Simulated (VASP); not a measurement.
# H8C5O6 in VASP: single point with PBE+D3(BJ)

Aim: the single point of H8C5O6 with PBE+D3(BJ).

Everything below comes from runs of VASP 6.6.1. Logs are shortened: lines on timing, memory, paths and dates and some standing lists are left out, and cuts for length are marked.

## 1. The cell of the first run

The cell holds a disordered packing, 38 atoms: a = 8.355 Å, b = 8.355 Å, c = 8.355 Å, α = 90.00°, β = 90.00°, γ = 90.00°.

## 2. Single point, PBE+D3(BJ)

File INCAR:

```
PREC     = Accurate       # precision mode
ENCUT    = 520            # plane-wave cutoff, eV
EDIFF    = 1E-6           # SCF threshold, eV
ISMEAR   = -1             # smearing method
SIGMA    = 0.05           # smearing width, eV
LREAL    = Auto         
LASPH    = T              # aspherical terms in the spheres
NELM     = 120            # most SCF steps
ALGO     = Normal         # electronic algorithm
ISIF     = 2              # what is computed and relaxed
LWAVE    = F              # write WAVECAR
LCHARG   = T              # write CHGCAR
GGA      = PE             # functional
IVDW     = 12             # dispersion correction
LELF     = T              # ELF
LVHAR    = T            
NBANDS   = 89             # bands
GGA_COMPAT= F
```

File KPOINTS:

```
regular mesh
0
Gamma
  1 1 1
```

File POSCAR:

```
H8C5O6
1.0
    8.3548600000      0.0000000000      0.0000000000
    0.0000000000      8.3548600000      0.0000000000
    0.0000000000      0.0000000000      8.3548600000
C H O
10 16 12
Direct
    0.2617518426      0.4319761193      0.5072855799
    0.6328412445      0.0609944392      0.5380102120
    0.9730504162      0.7101375726      0.6363840926
    0.3603172285      0.8648379506      0.1599069284
    0.9379331311      0.2650194019      0.2961868900
    0.6620098960      0.5022346275      0.8150705099
    0.3240389426      0.1444428752      0.8035682226
    0.8390445800      0.0968538072      0.9060714363
    0.0265354536      0.6494662987      0.0840229519
    0.6327454918      0.5898363348      0.2664197844
    0.2025048894      0.5256102436      0.4384872996
    0.1705115346      0.3670917286      0.5774722736
    0.3461338670      0.4871535849      0.5899081493
    0.3243501387      0.3578994741      0.4196000890
    0.7509880477      0.0202516858      0.5813023797
    0.6079096478      0.1738150011      0.6031459534
    0.5481001477     -0.0391269273      0.5807278638
    0.6200582655      0.0874461092      0.4078344820
    1.0813346962      0.6945897358      0.7162537733
    0.8676267466      0.7548061847      0.6980368313
    0.9539717003      0.5913205009      0.5867602808
    1.0108846827      0.7928798328      0.5369329947
    0.3883368483      0.8135743747      0.0393064635
    0.4661478469      0.9299018775      0.1991535466
    0.3223991784      0.7690733298      0.2451626957
    0.2680595486      0.9490165006      0.1393440465
    0.8663819621      0.3750870751      0.3429979676
    0.9993225500      0.1499007763      0.2478796772
    0.7420591129      0.4458841920      0.9125227712
    0.5722298159      0.5679927611      0.7284143600
    0.3771218189      0.2370715967      0.8927019723
    0.2742355946      0.0495879045      0.7160622679
    0.7308680217      0.0692171981      0.9901781717
    0.9471493239      0.1142209445      0.8186372961
    0.0772484518      0.5194102594      0.0980507154
   -0.0317420041      0.7725563325      0.0698156522
    0.6964329743      0.6974982226      0.3265285115
    0.5525047697      0.4911392890      0.2099496580
```

Potentials or basis: VASP PAW PBE potentials, release 64 (C, H, O).

Run with:

```sh
cat potpaw_PBE.64/C/POTCAR potpaw_PBE.64/H/POTCAR potpaw_PBE.64/O/POTCAR > POTCAR
mpirun -np 1 vasp_gam > vasp.out
```

OUTCAR:

```text
PREC = Accurate
   ENCUT = 520
   EDIFF = 1E-6
   ISMEAR = -1
   LREAL = Auto
   LASPH = T
   NELM = 120
   ISIF = 2
   GGA = PE
   IVDW = 12
 IVDW          = 12

 ion  position               nearest neighbor table
   1  0.262  0.432  0.507-  13 1.09  11 1.09  14 1.09  12 1.10
   2  0.633  0.061  0.538-  15 1.11  16 1.11  18 1.11  17 1.15
   3  0.973  0.710  0.636-  20 1.09  21 1.09  22 1.13  19 1.13
   4  0.360  0.865  0.160-  26 1.06  24 1.09  25 1.12  23 1.12
   5  0.938  0.265  0.296-  28 1.16  27 1.16
   6  0.662  0.502  0.815-  29 1.15  30 1.18
   7  0.324  0.144  0.804-  32 1.16  31 1.16
   8  0.839  0.097  0.906-  33 1.17  34 1.17
   9  0.027  0.649  0.084-  36 1.14  35 1.17
  10  0.633  0.590  0.266-  37 1.16  38 1.16
  11  0.203  0.526  0.438-   1 1.09
  12  0.171  0.367  0.577-   1 1.10
  13  0.346  0.487  0.590-   1 1.09
  14  0.324  0.358  0.420-   1 1.09
  15  0.751  0.020  0.581-   2 1.11
  16  0.608  0.174  0.603-   2 1.11
[... 20 lines left out ...]
  37  0.696  0.697  0.327-  10 1.16
  38  0.553  0.491  0.210-  10 1.16

  LATTYP: Found a simple cubic cell.
 ALAT       =     8.3548600000

  Lattice vectors:

 A1 = (   8.3548600000,   0.0000000000,   0.0000000000)
 A2 = (   0.0000000000,   8.3548600000,   0.0000000000)
 A3 = (   0.0000000000,   0.0000000000,   8.3548600000)

Analysis of symmetry for initial positions (statically):
=====================================================================
 Subroutine PRICEL returns:
 Original cell was already a primitive cell.

 Routine SETGRP: Setting up the symmetry group for a
 simple cubic supercell.

 Subroutine GETGRP returns: Found  1 space group operations
 (whereof  1 operations were pure point group operations)
 out of a pool of 48 trial point group operations.

The static configuration has the point symmetry C_1 .

Analysis of symmetry for dynamics (positions and initial velocities):
=====================================================================
 Subroutine PRICEL returns:
 Original cell was already a primitive cell.

 Routine SETGRP: Setting up the symmetry group for a
 simple cubic supercell.

 Subroutine GETGRP returns: Found  1 space group operations
 (whereof  1 operations were pure point group operations)
 out of a pool of 48 trial point group operations.

The dynamic configuration has the point symmetry C_1 .

 Subroutine INISYM returns: Found  1 space group operations
 (whereof  1 operations are pure point group operations),
 and found     1 'primitive' translations

----------------------------------------------------------------------------------------

                                     Primitive cell

  volume of cell :     583.2000

  direct lattice vectors                    reciprocal lattice vectors
     8.354860000  0.000000000  0.000000000     0.119690815  0.000000000  0.000000000
     0.000000000  8.354860000  0.000000000     0.000000000  0.119690815  0.000000000
     0.000000000  0.000000000  8.354860000     0.000000000  0.000000000  0.119690815

  length of vectors
     8.354860000  8.354860000  8.354860000     0.119690815  0.119690815  0.119690815

  position of ions in fractional coordinates (direct lattice)
     0.261751843  0.431976119  0.507285580
     0.632841244  0.060994439  0.538010212
     0.973050416  0.710137573  0.636384093
     0.360317229  0.864837951  0.159906928
     0.937933131  0.265019402  0.296186890
     0.662009896  0.502234628  0.815070510
[... 30 lines left out ...]
     0.696432974  0.697498223  0.326528512
     0.552504770  0.491139289  0.209949658

  ion indices of the primitive-cell ions
   primitive index   ion index
                 1           1
                 2           2
                 3           3
                 4           4
                 5           5
                 6           6
[... 30 lines left out ...]
                37          37
                38          38

----------------------------------------------------------------------------------------

 KPOINTS: regular mesh

Automatic generation of k-mesh.
 Grid dimensions read from file:
 generate k-points for:    1    1    1

 Generating k-lattice:

  Cartesian coordinates                     Fractional coordinates (reciprocal lattice)
     0.119690815  0.000000000  0.000000000     1.000000000  0.000000000  0.000000000
     0.000000000  0.119690815  0.000000000     0.000000000  1.000000000  0.000000000
     0.000000000  0.000000000  0.119690815     0.000000000  0.000000000  1.000000000

  Length of vectors
     0.119690815  0.119690815  0.119690815

  Shift w.r.t. Gamma in fractional coordinates (k-lattice)
     0.000000000  0.000000000  0.000000000

 Subroutine IBZKPT returns following result:
 ===========================================

 Found      1 irreducible k-points:

 Following reciprocal coordinates:
            Coordinates               Weight
  0.000000  0.000000  0.000000      1.000000
   k-points           NKPTS =      1   k-points in BZ     NKDIM =      1   number of bands    NBANDS=     89
   number of dos      NEDOS =    301   number of ions     NIONS =     38
   total plane-waves  NPLWV = 262144
   dimension x,y,z NGX =    64 NGY =   64 NGZ =   64
   dimension x,y,z NGXF=   128 NGYF=  128 NGZF=  128
   ions per type =              10  16  12
   NGX,Y,Z   is equivalent  to a cutoff of  12.73, 12.73, 12.73 a.u.
   NGXF,Y,Z  is equivalent  to a cutoff of  25.47, 25.47, 25.47 a.u.
 SYSTEM =  unknown system
   PREC   = accura    normal or accurate (medium, high low for compatibility)
   ISTART =      0    job   : 0-new  1-cont  2-samecut
   ICHARG =      2    charge: 1-file 2-atom 10-const
   ISPIN  =      1    spin polarized calculation?
   LNONCOLLINEAR =      F non collinear calculations
   LSORBIT =      F    spin-orbit coupling
   LASPH  =      T    aspherical Exc in radial PAW
   ENCUT  =  520.0 eV  38.22 Ry    6.18 a.u.  15.53 15.53 15.53*2*pi/ulx,y,z
   NELM   =    120;   NELMIN=  2; NELMDL= -5     # of ELM steps
   EDIFF  = 0.1E-05   stopping-criterion for ELM
   LREAL  =      T    real-space projection
   EDIFFG = 0.1E-04   stopping-criterion for IOM
   NSW    =      0    number of steps for IOM
   IBRION =     -1    ionic relax: 0-MD 1-quasi-New 2-CG
   NFREE  =      0    steps in history (QN), initial steepest desc. (CG)
   ISIF   =      2    stress and relaxation
   ISYM   =      2    0-nonsym 1-usesym 2-fastsym
   POTIM  = 0.5000    time-step for ionic-motion
   TEBEG  =    0.0;   TEEND  =   0.0 temperature during run
   PSTRESS=    0.0 pullay stress
   NELECT =     128.0000    total number of electrons
   NUPDOWN=      -1.0000    fix difference up-down
   EMIN   =  10.00;   EMAX   =-10.00  energy-range for DOS
   EFERMI =   0.00;   METHOD = LEGACY
   ISMEAR =    -1;   SIGMA  =   0.05  broadening in eV -4-tet -1-fermi 0-gaus
   EFERMI_NEDOS =   21; number of points for ismear=-14 and -15
   IALGO  =     38    algorithm
   IMIX   =      4    mixing-type and parameters
     AMIX     =   0.40;   BMIX     =  1.00
     AMIX_MAG =   1.60;   BMIX_MAG =  1.00
  volume/ion in A,a.u.               =      15.35       103.57
  Fermi-wavevector in a.u.,A,eV,Ry     =   0.987504  1.866112 13.267921  0.975165
  Thomas-Fermi vector in A             =   2.118963
   LORBIT       =      0    0 simple, 1 ext, 2 COOP (PROOUT), +10 PAW based schemes
   GGA     = PE    functional components
   LHFCALC =     F    Hartree Fock is set to
   AEXX    =    0.0000 exact exchange contribution
   IVDW    =    12    specifies the selected vdW correction
   LEPSILON=     F    determine dielectric tensor
   LRPA    =     F    only Hartree local field effects (RPA)
 non-spin polarized calculation
  energy-cutoff  :      520.00
  volume of cell :      583.20
 maximum number of plane-waves:      7830
 NGX is ok and might be reduce to    64

 number of electron     128.0000005 magnetization

 Free energy of the ion-electron system (eV)
  ---------------------------------------------------
  ext. energy  EPLUGINS =         0.00000000
  ---------------------------------------------------
  free energy    TOTEN  =      -233.50194855 eV

  energy without entropy =     -233.50194855  energy(sigma->0) =     -233.50194855

 E-fermi :  -4.2132     XC(G=0):  -6.2951

 val. band max:       -5.4186418329   @ k =   0.0000   0.0000   0.0000
 cond. band min:       1.0628894840   @ k =   0.0000   0.0000   0.0000
 fundamental gap:      6.4815313169
 Fermi energy:        -4.2131754454

 k-point     1 :       0.0000    0.0000    0.0000
  band No.  band energies     occupation
      1     -26.3497      2.00000
      2     -26.2602      2.00000
      3     -26.1240      2.00000
      4     -25.9508      2.00000
      5     -25.9183      2.00000
      6     -25.8770      2.00000
[... 68 lines left out ...]
     75       3.0743      0.00000
     76       3.1223      0.00000
 [bands above 76 left out]

------------------------ aborting loop because EDIFF is reached ----------------------------------------

 Edisp (eV)   -1.47284

 E8    (eV) :    -0.3447

  FORCE on cell =-STRESS in cart. coord.  units (eV):
  Direction    XX          YY          ZZ          XY          YZ          ZX
  --------------------------------------------------------------------------------------
  -------------------------------------------------------------------------------------
  Total       5.13843     8.40936     1.17306    -2.63102     4.73314     2.31549
  in kB      14.11637    23.10235     3.22266    -7.22798    13.00296     6.36115
  external pressure =       13.48 kB  Pullay stress =        0.00 kB

 VOLUME and BASIS-vectors are now :
 -----------------------------------------------------------------------------
  energy-cutoff  :      520.00
  volume of cell :      583.20
      direct lattice vectors                 reciprocal lattice vectors
     8.354860000  0.000000000  0.000000000     0.119690815  0.000000000  0.000000000
     0.000000000  8.354860000  0.000000000     0.000000000  0.119690815  0.000000000
     0.000000000  0.000000000  8.354860000     0.000000000  0.000000000  0.119690815

 POSITION                                       TOTAL-FORCE (eV/Angst)
 -----------------------------------------------------------------------------------
      2.18690      3.60910      4.23830        -0.283629      0.049033     -0.017290
      5.28730      0.50960      4.49500        -0.735514     -0.696232      0.871403
      8.12970      5.93310      5.31690         1.785587      0.160684     -0.276200
      3.01040      7.22560      1.33600         0.765358     -1.252425     -0.622434
      7.83630      2.21420      2.47460        -0.417057     -0.265800     -0.072944
      5.53100      4.19610      6.80980        -1.915848      1.435474     -1.007556
[... 30 lines left out ...]
      5.81860      5.82750      2.72810         1.302968      1.190143      0.676949
      4.61610      4.10340      1.75410        -0.535441     -1.326730     -0.749992
 -----------------------------------------------------------------------------------
    total drift:                               -0.003191     -0.001452      0.006150

  FREE ENERGIE OF THE ION-ELECTRON SYSTEM (eV)
  ---------------------------------------------------
  free  energy   TOTEN  =      -234.9747847493 eV

  energy  without entropy=     -234.9747847492  energy(sigma->0) =     -234.97478475
```

Wall time 93 s (1 thread of Intel Xeon 8481C, shared host); peak memory 0.53 GiB.

What came out:

* Free energy: -234.9748 eV
* Pressure: 1.3 GPa
* Largest force: 3.400 eV/Å
* Band gap on the k mesh: 6.48 eV
* Dispersion energy per atom: -0.039 eV

Forces in eV/Å, atoms in the order of the input:
```
C   -0.284  0.049 -0.017
C   -0.736 -0.696  0.871
C    1.786  0.161 -0.276
C    0.765 -1.252 -0.622
C   -0.417 -0.266 -0.073
C   -1.916  1.435 -1.008
C    0.235  0.159  0.323
C    0.127 -0.495 -0.136
C    0.726 -2.655  0.236
C   -0.917  0.193  0.148
H   -0.164  0.241  0.007
H    0.215 -0.075 -0.287
H    0.138  0.040  0.029
H    0.034 -0.341  0.174
H    0.027  0.190 -0.760
H   -0.186 -0.295 -0.093
H    0.635  1.304 -0.736
H    0.321 -0.481  0.627
H   -0.941  0.405 -0.294
H   -0.062  0.121  0.164
H   -0.372 -0.154 -0.232
H   -0.433 -0.476  0.668
H   -0.067 -0.057  0.637
H    0.175 -0.074  0.302
H    0.273  0.554 -0.408
H   -1.158  0.865  0.076
O   -0.393  1.074  0.614
O    0.881 -0.944 -0.423
O    1.682 -1.169  1.244
O    0.333 -0.209 -0.241
O    0.577  1.220  1.019
O   -0.802 -1.412 -1.326
O   -0.654  0.087  0.514
O    0.474  0.404 -0.304
O    0.546 -0.466  0.035
O   -1.217  3.153 -0.378
O    1.303  1.190  0.677
O   -0.535 -1.327 -0.750
```

Stress tensor (GPa, compression positive):
```
 1.41 -0.72  0.64
-0.72  2.31  1.30
 0.64  1.30  0.32
```

Levels at points of the mesh, in eV from the valence-band top:
```tsv
k point	band 61	band 62	band 63	band 64	band 65	band 66	band 67	band 68
(0.00, 0.00, 0.00)	-0.21	-0.12	-0.08	0.00	6.48	7.57	7.77	7.87
```

Caveat: the k points lie up to 0.75 Å⁻¹ apart.
